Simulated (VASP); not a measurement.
Wanted: the native input for a VASP 6.6.1 run.

- Task: single point
- Functional: LDA
- Potentials or basis: VASP PAW LDA potentials, release 64 (Cs_sv, Cl)
- Cutoff: 500 eV
- k mesh: 6 × 6 × 2
- Occupations: gaussian, width 0.01 eV
- Spin: no spin polarisation
- Dipole correction: no
- Further INCAR settings: ALGO = Normal; EDIFF = 1e-06; NBANDS = 24

The structure of CsCl lies in POSCAR:

```
CsCl
1.0
    4.8168567882      0.0000000000      0.0000000000
   -2.4084283941      4.1715203450      0.0000000000
    0.0000000000      0.0000000000      8.5136107125
Cs Cl
2 2
Direct
    0.0000000000      0.0000000000      0.0000000000
    0.0000000000      0.0000000000      0.5000000000
    0.3333333333      0.6666666667      0.2500000000
    0.6666666667      0.3333333333      0.7500000000
```

The input as run:

INCAR

```
SYSTEM = CsCl
PREC = Accurate
ENCUT = 500
EDIFF = 1E-6
ISMEAR = 0
SIGMA = 0.01
LREAL = .False.
LASPH = .True.
NELM = 120
ALGO = Normal
ISIF = 2
LWAVE = .False.
LCHARG = .False.
NBANDS = 24
GGA_COMPAT = .False.
```

KPOINTS

```
regular mesh
0
Gamma
  6 6 2
  0 0 0
```

Potentials or basis: VASP PAW LDA potentials, release 64 (Cs_sv, Cl).

Launch:

```bash
$ cat potpaw_LDA.64/Cs_sv/POTCAR potpaw_LDA.64/Cl/POTCAR > POTCAR
$ mpirun -np 1 vasp_std > vasp.out
```

It gave:

```json
{
  "Pressure": "-1.6 GPa",
  "Band gap on the k mesh": "4.43 eV (least direct gap 4.50 eV)"
}
```

Caveat: spin-orbit coupling is left out, which moves the levels of the heavy elements.

It took 76 s on 1 thread of AMD EPYC 7571, with other jobs on the host, peak memory 0.2 GiB.
